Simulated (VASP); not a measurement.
# MgZn3O4 (P-43m) in VASP: a series of runs

MgZn3O4 is run at these levels: PBE; tasks: single point.

Everything below comes from runs of VASP 6.6.1. Logs are shortened: lines on timing, memory, paths and dates and some standing lists are left out, and cuts for length are marked.

### Step 1. The cell of the first run

The structure is cubic, space group P-43m (No. 215). Conventional cell: a = 4.613 Å, b = 4.613 Å, c = 4.613 Å, α = 90.00°, β = 90.00°, γ = 90.00°. Within 2.6 Å of Mg (site symmetry -43m) lie 4 O at 1.98 Å. Zn (site symmetry -42m) has 4 O at 2.00 Å within 2.7 Å. Within 2.6 Å of O (site symmetry 3m) lie 1 Mg at 1.98 Å and 3 Zn at 2.00 Å.

### Step 2. Single point, PBE

INCAR

```
SYSTEM = MgZn3O4
  ALGO = Normal
  EDIFF = 1E-6
  ENCUT = 750
  GGA = PE
  GGA_COMPAT = .FALSE.
  ISIF = 2
  ISMEAR = 0
  LASPH = .TRUE.
  LCHARG = .FALSE.
  LREAL = .FALSE.
  LWAVE = .FALSE.
  NBANDS = 45
  NELM = 120
  PREC = Accurate
  SIGMA = 0.02
```

KPOINTS

```
k-points
0
G
  6 6 6
  0 0 0
```

POSCAR

```
MgZn3O4
1.0
    4.6130043161      0.0000000000      0.0000000000
    0.0000000000      4.6130043161      0.0000000000
    0.0000000000      0.0000000000      4.6130043161
Mg Zn O
1 3 4
Direct
    0.5000000000      0.5000000000      0.5000000000
    0.5000000000      0.0000000000      0.0000000000
    0.0000000000      0.0000000000      0.5000000000
    0.0000000000      0.5000000000      0.0000000000
    0.2516813164      0.7483186836      0.2516813164
    0.2516813164      0.2516813164      0.7483186836
    0.7483186836      0.7483186836      0.7483186836
    0.7483186836      0.2516813164      0.2516813164
```

Potentials or basis: VASP PAW PBE potentials, release 64 (Mg_sv, Zn, O).

On the command line:

```console
$ cat potpaw_PBE.64/Mg_sv/POTCAR potpaw_PBE.64/Zn/POTCAR potpaw_PBE.64/O/POTCAR > POTCAR
$ mpirun -np 1 vasp_std > vasp.out
```

OUTCAR:

```text
SYSTEM = MgZn3O4
   EDIFF = 1E-6
   ENCUT = 750
   GGA = PE
   ISIF = 2
   ISMEAR = 0
   LASPH = .TRUE.
   LREAL = .FALSE.
   NELM = 120
   PREC = Accurate

 ion  position               nearest neighbor table
   1  0.500  0.500  0.500-   5 1.98   6 1.98   7 1.98   8 1.98
   2  0.500  0.000  0.000-   5 2.00   6 2.00   7 2.00   8 2.00
   3  0.000  0.000  0.500-   5 2.00   6 2.00   7 2.00   8 2.00
   4  0.000  0.500  0.000-   5 2.00   6 2.00   7 2.00   8 2.00
   5  0.252  0.748  0.252-   1 1.98   2 2.00   3 2.00   4 2.00
   6  0.252  0.252  0.748-   1 1.98   2 2.00   3 2.00   4 2.00
   7  0.748  0.748  0.748-   1 1.98   2 2.00   3 2.00   4 2.00
   8  0.748  0.252  0.252-   1 1.98   2 2.00   3 2.00   4 2.00

  LATTYP: Found a simple cubic cell.
 ALAT       =     4.6130043161

  Lattice vectors:

 A1 = (   4.6130043161,   0.0000000000,   0.0000000000)
 A2 = (   0.0000000000,   4.6130043161,   0.0000000000)
 A3 = (   0.0000000000,   0.0000000000,   4.6130043161)

Analysis of symmetry for initial positions (statically):
=====================================================================
 Subroutine PRICEL returns:
 Original cell was already a primitive cell.

 Routine SETGRP: Setting up the symmetry group for a
 simple cubic supercell.

 Subroutine GETGRP returns: Found 24 space group operations
 (whereof 24 operations were pure point group operations)
 out of a pool of 48 trial point group operations.

The static configuration has the point symmetry T_d .

Analysis of symmetry for dynamics (positions and initial velocities):
=====================================================================
 Subroutine PRICEL returns:
 Original cell was already a primitive cell.

 Routine SETGRP: Setting up the symmetry group for a
 simple cubic supercell.

 Subroutine GETGRP returns: Found 24 space group operations
 (whereof 24 operations were pure point group operations)
 out of a pool of 48 trial point group operations.

The dynamic configuration has the point symmetry T_d .

 Subroutine INISYM returns: Found 24 space group operations
 (whereof 24 operations are pure point group operations),
 and found     1 'primitive' translations

----------------------------------------------------------------------------------------

                                     Primitive cell

  volume of cell :      98.1638

  direct lattice vectors                    reciprocal lattice vectors
     4.613004316  0.000000000  0.000000000     0.216778466  0.000000000  0.000000000
     0.000000000  4.613004316  0.000000000     0.000000000  0.216778466  0.000000000
     0.000000000  0.000000000  4.613004316     0.000000000  0.000000000  0.216778466

  length of vectors
     4.613004316  4.613004316  4.613004316     0.216778466  0.216778466  0.216778466

  position of ions in fractional coordinates (direct lattice)
     0.500000000  0.500000000  0.500000000
     0.500000000  0.000000000  0.000000000
     0.000000000  0.000000000  0.500000000
     0.000000000  0.500000000  0.000000000
     0.251681316  0.748318684  0.251681316
     0.251681316  0.251681316  0.748318684
     0.748318684  0.748318684  0.748318684
     0.748318684  0.251681316  0.251681316

  ion indices of the primitive-cell ions
   primitive index   ion index
                 1           1
                 2           2
                 3           3
                 4           4
                 5           5
                 6           6
                 7           7
                 8           8

----------------------------------------------------------------------------------------

 KPOINTS: k-points

Automatic generation of k-mesh.
 Grid dimensions read from file:
 generate k-points for:    6    6    6

 Generating k-lattice:

  Cartesian coordinates                     Fractional coordinates (reciprocal lattice)
     0.036129744  0.000000000  0.000000000     0.166666667  0.000000000  0.000000000
     0.000000000  0.036129744  0.000000000     0.000000000  0.166666667  0.000000000
     0.000000000  0.000000000  0.036129744     0.000000000  0.000000000  0.166666667

  Length of vectors
     0.036129744  0.036129744  0.036129744

  Shift w.r.t. Gamma in fractional coordinates (k-lattice)
     0.000000000  0.000000000  0.000000000

 Subroutine IBZKPT returns following result:
 ===========================================

 Found     20 irreducible k-points:

 Following reciprocal coordinates:
            Coordinates               Weight
  0.000000  0.000000  0.000000      1.000000
  0.166667  0.000000  0.000000      6.000000
  0.333333  0.000000  0.000000      6.000000
  0.500000  0.000000  0.000000      3.000000
  0.166667  0.166667  0.000000     12.000000
  0.333333  0.166667  0.000000     24.000000
[... 12 lines left out ...]
  0.500000  0.500000  0.333333      6.000000
  0.500000  0.500000  0.500000      1.000000
   k-points           NKPTS =     20   k-points in BZ     NKDIM =     20   number of bands    NBANDS=     45
   number of dos      NEDOS =    301   number of ions     NIONS =      8
   total plane-waves  NPLWV =  74088
   dimension x,y,z NGX =    42 NGY =   42 NGZ =   42
   dimension x,y,z NGXF=    84 NGYF=   84 NGZF=   84
   ions per type =               1   3   4
   NGX,Y,Z   is equivalent  to a cutoff of  15.14, 15.14, 15.14 a.u.
   NGXF,Y,Z  is equivalent  to a cutoff of  30.27, 30.27, 30.27 a.u.
 SYSTEM =  MgZn3O4
   PREC   = accura    normal or accurate (medium, high low for compatibility)
   ISTART =      0    job   : 0-new  1-cont  2-samecut
   ICHARG =      2    charge: 1-file 2-atom 10-const
   ISPIN  =      1    spin polarized calculation?
   LNONCOLLINEAR =      F non collinear calculations
   LSORBIT =      F    spin-orbit coupling
   LASPH  =      T    aspherical Exc in radial PAW
   ENCUT  =  750.0 eV  55.12 Ry    7.42 a.u.  10.30 10.30 10.30*2*pi/ulx,y,z
   NELM   =    120;   NELMIN=  2; NELMDL= -5     # of ELM steps
   EDIFF  = 0.1E-05   stopping-criterion for ELM
   LREAL  =      F    real-space projection
   EDIFFG = 0.1E-04   stopping-criterion for IOM
   NSW    =      0    number of steps for IOM
   IBRION =     -1    ionic relax: 0-MD 1-quasi-New 2-CG
   NFREE  =      0    steps in history (QN), initial steepest desc. (CG)
   ISIF   =      2    stress and relaxation
   ISYM   =      2    0-nonsym 1-usesym 2-fastsym
   POTIM  = 0.5000    time-step for ionic-motion
   TEBEG  =    0.0;   TEEND  =   0.0 temperature during run
   PSTRESS=    0.0 pullay stress
   NELECT =      70.0000    total number of electrons
   NUPDOWN=      -1.0000    fix difference up-down
   EMIN   =  10.00;   EMAX   =-10.00  energy-range for DOS
   EFERMI =   0.00;   METHOD = LEGACY
   ISMEAR =     0;   SIGMA  =   0.02  broadening in eV -4-tet -1-fermi 0-gaus
   EFERMI_NEDOS =   21; number of points for ismear=-14 and -15
   IALGO  =     38    algorithm
   IMIX   =      4    mixing-type and parameters
     AMIX     =   0.40;   BMIX     =  1.00
     AMIX_MAG =   1.60;   BMIX_MAG =  1.00
  volume/ion in A,a.u.               =      12.27        82.81
  Fermi-wavevector in a.u.,A,eV,Ry     =   1.462594  2.763901 29.105309  2.139180
  Thomas-Fermi vector in A             =   2.578788
   LORBIT       =      0    0 simple, 1 ext, 2 COOP (PROOUT), +10 PAW based schemes
   GGA     = PE    functional components
   LHFCALC =     F    Hartree Fock is set to
   AEXX    =    0.0000 exact exchange contribution
   IVDW    =     0    specifies the selected vdW correction
   LEPSILON=     F    determine dielectric tensor
   LRPA    =     F    only Hartree local field effects (RPA)
 non-spin polarized calculation
 Gauss-broadening in eV      SIGMA  =   0.02
  energy-cutoff  :      750.00
  volume of cell :       98.16
 maximum number of plane-waves:      4632
 NGX is ok and might be reduce to    42
   NGX = 21   NGY = 21   NGZ = 21

 number of electron      70.0000046 magnetization

 Free energy of the ion-electron system (eV)
  ---------------------------------------------------
  ext. energy  EPLUGINS =         0.00000000
  ---------------------------------------------------
  free energy    TOTEN  =       -38.52009962 eV

  energy without entropy =      -38.52009962  energy(sigma->0) =      -38.52009962

 E-fermi :   0.9500     XC(G=0): -10.5195

 val. band max:        0.8420835102   @ k =   0.0000   0.0000   0.0000
 cond. band min:       2.1243896105   @ k =   0.0000   0.0000   0.0000
 fundamental gap:      1.2823061003
 Fermi energy:         0.9499683927

 k-point     1 :       0.0000    0.0000    0.0000
  band No.  band energies     occupation
      1     -71.8134      2.00000
      2     -38.5843      2.00000
      3     -38.5843      2.00000
      4     -38.5843      2.00000
      5     -16.5260      2.00000
      6     -15.6828      2.00000
[... 37 lines left out ...]
     44      12.3197      0.00000
     45      12.7813      0.00000

 k-point     2 :       0.1667    0.0000    0.0000
  band No.  band energies     occupation
      1     -71.8133      2.00000
      2     -38.5842      2.00000
      3     -38.5842      2.00000
      4     -38.5842      2.00000
      5     -16.4715      2.00000
      6     -15.7411      2.00000
[... 37 lines left out ...]
     44      12.2614      0.00000
     45      12.5594      0.00000

 k-point     3 :       0.3333    0.0000    0.0000
  band No.  band energies     occupation
      1     -71.8133      2.00000
      2     -38.5843      2.00000
      3     -38.5841      2.00000
      4     -38.5841      2.00000
      5     -16.3212      2.00000
      6     -15.8992      2.00000
[... 805 lines left out ...]
     44      12.9186      0.00000
     45      13.4449      0.00000

 k-point    20 :       0.5000    0.5000    0.5000
  band No.  band energies     occupation
      1     -71.8134      2.00000
      2     -38.5844      2.00000
      3     -38.5844      2.00000
      4     -38.5844      2.00000
      5     -15.8817      2.00000
      6     -15.8817      2.00000
[... 37 lines left out ...]
     44      13.4978      0.00000
     45      13.4978      0.00000

------------------------ aborting loop because EDIFF is reached ----------------------------------------

  FORCE on cell =-STRESS in cart. coord.  units (eV):
  Direction    XX          YY          ZZ          XY          YZ          ZX
  --------------------------------------------------------------------------------------
  -------------------------------------------------------------------------------------
  Total        0.3145306      0.3145306      0.3145306     -0.0000000      0.0000000      0.0000000
  in kB        5.1335983      5.1335983      5.1335983     -0.0000000      0.0000000      0.0000000
  external PRESSURE =       5.1335983 kB  Pullay stress =       0.0000000 kB

 VOLUME and BASIS-vectors are now :
 -----------------------------------------------------------------------------
  energy-cutoff  :      750.00
  volume of cell :       98.16
      direct lattice vectors                 reciprocal lattice vectors
     4.613004316  0.000000000  0.000000000     0.216778466  0.000000000  0.000000000
     0.000000000  4.613004316  0.000000000     0.000000000  0.216778466  0.000000000
     0.000000000  0.000000000  4.613004316     0.000000000  0.000000000  0.216778466

 POSITION                                       TOTAL-FORCE (eV/Angst)
 -----------------------------------------------------------------------------------
      2.30650      2.30650      2.30650         0.000000      0.000000     -0.000000
      2.30650      0.00000      0.00000        -0.000000      0.000000     -0.000000
      0.00000      0.00000      2.30650        -0.000000     -0.000000      0.000000
      0.00000      2.30650      0.00000         0.000000      0.000000     -0.000000
      1.16101      3.45200      1.16101         0.016166     -0.016166      0.016166
      1.16101      1.16101      3.45200         0.016166      0.016166     -0.016166
      3.45200      3.45200      3.45200        -0.016166     -0.016166     -0.016166
      3.45200      1.16101      1.16101        -0.016166      0.016166      0.016166
 -----------------------------------------------------------------------------------
    total drift:                                0.000000      0.000000      0.000000

  FREE ENERGIE OF THE ION-ELECTRON SYSTEM (eV)
  ---------------------------------------------------
  free  energy   TOTEN  =       -38.5200996152 eV

  energy  without entropy=      -38.5200996152  energy(sigma->0) =      -38.52009962
```

Run time: 2.6 min. Hardware: 1 thread of Intel Xeon Platinum 8488C (Sapphire Rapids), shared host; peak memory 0.32 GiB.

What came out:

* Free energy: -38.5201 eV
* Pressure: 0.5 GPa
* Largest force: 0.028 eV/Å
* Band gap on the k mesh: 1.28 eV

Forces on the atoms (eV/Å):
```
Mg   0.000  0.000  0.000
Zn   0.000  0.000  0.000
Zn   0.000  0.000  0.000
Zn   0.000  0.000  0.000
O    0.016 -0.016  0.016
O    0.016  0.016 -0.016
O   -0.016 -0.016 -0.016
O   -0.016  0.016  0.016
```

Levels at points of the mesh, in eV from the valence-band top:
| k point | band 32 | band 33 | band 34 | band 35 | band 36 | band 37 | band 38 | band 39 |
| --- | --- | --- | --- | --- | --- | --- | --- | --- |
| (0.00, 0.00, 0.00) | -1.82 | 0.00 | 0.00 | 0.00 | 1.28 | 5.47 | 5.47 | 5.47 |
| (0.50, 0.00, 0.00) | -1.15 | -1.15 | -0.61 | -0.61 | 4.18 | 4.36 | 7.27 | 7.27 |
| (0.50, 0.50, 0.00) | -0.72 | -0.72 | -0.71 | -0.40 | 5.87 | 6.02 | 6.02 | 6.97 |
| (0.50, 0.50, 0.50) | -0.59 | -0.45 | -0.45 | -0.45 | 5.64 | 5.64 | 5.64 | 7.28 |

### Step 3. Single point, PBE

This run uses another cell than the first one, of 12.15 Å³/atom.

INCAR

```
ALGO = Normal
EDIFF = 1E-6
ENCUT = 750
GGA = PE
GGA_COMPAT = F
ISIF = 2
ISMEAR = 0
LASPH = T
LCHARG = F
LREAL = F
LWAVE = F
NBANDS = 45
NELM = 120
PREC = Accurate
SIGMA = 0.1
```

KPOINTS

```
k-points
0
Gamma
  4 4 4
```

POSCAR

```
MgZn3O4
1.0
    4.5982569100      0.0000000000      0.0000000000
    0.0000000000      4.5982569100      0.0000000000
    0.0000000000      0.0000000000      4.5982569100
Mg Zn O
1 3 4
Direct
    0.5000000000      0.5000000000      0.5000000000
    0.5000000000      0.0000000000      0.0000000000
    0.0000000000      0.0000000000      0.5000000000
    0.0000000000      0.5000000000      0.0000000000
    0.2500000000      0.7500000000      0.2500000000
    0.2500000000      0.2500000000      0.7500000000
    0.7500000000      0.7500000000      0.7500000000
    0.7500000000      0.2500000000      0.2500000000
```

Potentials or basis: VASP PAW PBE potentials, release 64 (Mg_sv, Zn, O).

On the command line:

```console
$ cat potpaw_PBE.64/Mg_sv/POTCAR potpaw_PBE.64/Zn/POTCAR potpaw_PBE.64/O/POTCAR > POTCAR
$ mpirun -np 1 vasp_std > vasp.out
```

Run time: 70 s. Hardware: 1 thread of AMD EPYC 7R13 (Zen 3), shared host; peak memory 0.25 GiB.

The run converged. Its results:

- Free energy: -38.5021 eV
- Pressure: 1.9 GPa
- Band gap on the k mesh: 1.28 eV

Levels at points of the mesh, in eV from the valence-band top:
| k point | band 33 | band 34 | band 35 | band 36 | band 37 | band 38 |
| --- | --- | --- | --- | --- | --- | --- |
| (0.00, 0.00, 0.00) | 0.00 | 0.00 | 0.00 | 1.28 | 5.45 | 5.45 |
| (0.50, 0.00, 0.00) | -1.18 | -0.62 | -0.62 | 4.20 | 4.36 | 7.27 |
| (0.50, 0.50, 0.00) | -0.74 | -0.72 | -0.45 | 5.95 | 6.06 | 6.06 |
| (0.50, 0.50, 0.50) | -0.46 | -0.46 | -0.46 | 5.68 | 5.68 | 5.68 |

### Step 4. Single point, PBE

INCAR

```
  PREC = Accurate
  ENCUT = 750
  EDIFF = 1E-6
  ISMEAR = 0
  SIGMA = 0.01
  LREAL = False
  LASPH = True
  NELM = 120
  ALGO = Normal
  ISIF = 2
  LWAVE = False
  LCHARG = True
  GGA = PE
  LELF = True
  LVHAR = True
  NBANDS = 45
  GGA_COMPAT = False
```

KPOINTS

```
Automatic mesh
0
Gamma
  6 6 6
```

POSCAR

```
MgZn3O4
1.0
    4.6135446448      0.0000000000      0.0000000000
    0.0000000000      4.6135446448      0.0000000000
    0.0000000000      0.0000000000      4.6135446448
Mg Zn O
1 3 4
Direct
    0.5000000000      0.5000000000      0.5000000000
    0.5000000000      0.0000000000      0.0000000000
    0.0000000000      0.0000000000      0.5000000000
    0.0000000000      0.5000000000      0.0000000000
    0.2516596075      0.7483403925      0.2516596075
    0.2516596075      0.2516596075      0.7483403925
    0.7483403925      0.7483403925      0.7483403925
    0.7483403925      0.2516596075      0.2516596075
```

On the command line:

```console
$ cat potpaw_PBE.64/Mg_sv/POTCAR potpaw_PBE.64/Zn/POTCAR potpaw_PBE.64/O/POTCAR > POTCAR
$ mpirun -np 1 vasp_std > vasp.out
```

It took 3.5 min on 1 thread of Intel Xeon Platinum 8375C at 2.90GHz (Ice Lake), shared host; peak memory 0.33 GiB.

It converged, with:

| Property | Result |
| --- | --- |
| Free energy | -38.5202 eV |
| Pressure | 0.5 GPa |
| Largest force | 0.030 eV/Å |
| Band gap on the k mesh | 1.28 eV |

Forces in eV/Å, atoms in the order of the input:
```
Mg   0.000  0.000  0.000
Zn   0.000  0.000  0.000
Zn   0.000  0.000  0.000
Zn   0.000  0.000  0.000
O    0.018 -0.018  0.018
O    0.018  0.018 -0.018
O   -0.018 -0.018 -0.018
O   -0.018  0.018  0.018
```

Levels at points of the mesh, in eV from the valence-band top:
| k point | band 33 | band 34 | band 35 | band 36 | band 37 | band 38 |
| --- | --- | --- | --- | --- | --- | --- |
| (0.00, 0.00, 0.00) | 0.00 | 0.00 | 0.00 | 1.28 | 5.47 | 5.47 |
| (0.50, 0.00, 0.00) | -1.15 | -0.61 | -0.61 | 4.18 | 4.35 | 7.27 |
| (0.50, 0.50, 0.00) | -0.72 | -0.71 | -0.40 | 5.87 | 6.02 | 6.02 |
| (0.50, 0.50, 0.50) | -0.45 | -0.45 | -0.45 | 5.64 | 5.64 | 5.64 |

### Step 5. Overview

```csv
cell,k mesh,smearing,gap on the mesh (eV),pressure (GPa),largest force (eV/Å)
"a = 4.613 Å, 8 atoms",6 × 6 × 6,gaussian 0.02 eV,1.28,0.5,0.03
"a = 4.598 Å, 8 atoms",4 × 4 × 4,gaussian 0.1 eV,1.28,1.9,-
"a = 4.614 Å, 8 atoms",6 × 6 × 6,gaussian 0.01 eV,1.28,0.5,0.03
```

Alike in all rows: task single point; level PBE; potentials or basis VASP PAW PBE potentials, release 64 (Mg_sv, Zn, O); no spin polarisation; cutoff (eV) 750.

Absolute energies hang on the potentials; compare differences alone.
